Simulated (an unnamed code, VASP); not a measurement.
**K in VASP and in the unnamed code**

Contents of INCAR:

```
SYSTEM = K
ALGO     = Fast           ! electronic algorithm
EDIFF    = 1E-7           ! SCF threshold, eV
ENCUT    = 520            ! plane-wave cutoff, eV
GGA      = PE             ! functional
ISIF     = 2              ! what is computed and relaxed
ISMEAR   = 0              ! smearing method
IVDW     = 12             ! dispersion correction
LASPH    = .True.         ! aspherical terms in the spheres
LCHARG   = .True.         ! write CHGCAR
LELF     = .True.         ! ELF
LREAL    = .False.        ! projectors in reciprocal space
LVHAR    = .True.       
LWAVE    = .False.        ! write WAVECAR
NBANDS   = 26             ! bands
NELM     = 80             ! most SCF steps
PREC     = Accurate       ! precision mode
SIGMA    = 0.1            ! smearing width, eV
```

File KPOINTS:

```
k-points
0
Gamma
  12 12 4
  0 0 0
```

File POSCAR:

```
K
1.0
    4.6146036413      0.0000000000      0.0000000000
   -2.3073018206      3.9963639817      0.0000000000
    0.0000000000      0.0000000000     14.8620545651
K
4
Direct
    0.0000000000      0.0000000000      0.0000000000
    0.3333333333      0.6666666667      0.7500000000
    0.0000000000      0.0000000000      0.5000000000
    0.6666666667      0.3333333333      0.2500000000
```

Input for the unnamed code:

```yaml
crystal:
  lattice:
    - [4.6146036413, 0.0, 0.0]
    - [-2.3073018206, 3.9963639817, 0.0]
    - [0.0, 0.0, 14.8620545651]
  atoms:
    - { symbol: K, position: [0.0, 0.0, 0.0] }
    - { symbol: K, position: [0.3333333333, 0.6666666667, 0.75] }
    - { symbol: K, position: [0.0, 0.0, 0.5] }
    - { symbol: K, position: [0.6666666667, 0.3333333333, 0.25] }
basis:
  ecutwfc: 420
kpoints:
  mp_grid: { grid: [12, 12, 4] }
hamiltonian:
  xc: pbe
  dispersion: d3bj
scf:
  occupations: { method: gaussian, width: 0.1 }
output:
  forces: true
  stress: true
  eigenvalues: true
```

Change from the starting cell: strain along c alone, the other axes held, atoms relaxed: -1.0 %.

Alike in both runs: task single point; functional PBE; dispersion D3(BJ); k mesh 12 × 12 × 4; occupations gaussian, width 0.1 eV; no spin polarisation.

|  | VASP | unnamed code |
| --- | --- | --- |
| version | VASP 6.6.1 | unnamed code |
| potentials or method | VASP PAW PBE potentials, release 64 (K_sv) | scalar-relativistic, plane waves, PAW |
| plane-wave cutoff (eV) | 520 | 420 |
| valence electrons in the cell | 36 | 36 |

|  | VASP | unnamed code | unnamed code less VASP |
| --- | --- | --- | --- |
| gap on the k mesh at the Fermi level (eV) | none | none | - |
| pressure (GPa) | 0.0 | 0.0 | +0.01 |

A gap of «none» marks a metal or a gap that the smearing closes.

Run times:

|  | VASP | unnamed code |
| --- | --- | --- |
| wall time | not given | 13 s |
| run on | 1 core | 1 thread |
| processor | AMD EPYC 9R45 (Zen 5) | AMD EPYC 7R43 (Zen 3) |
| launch command | `mpirun -np 1 vasp_std > vasp.out` | `dft run input.yaml --threads 1 --pin off --max-ram 2560MiB --backend cpu --events-out ev --progress --plain --runs-dir out` |

Each run was timed once on a shared host, so it is rough. A run may also have computed things that aren't shown. The unnamed code was a development build. These times show the scale of the cost.
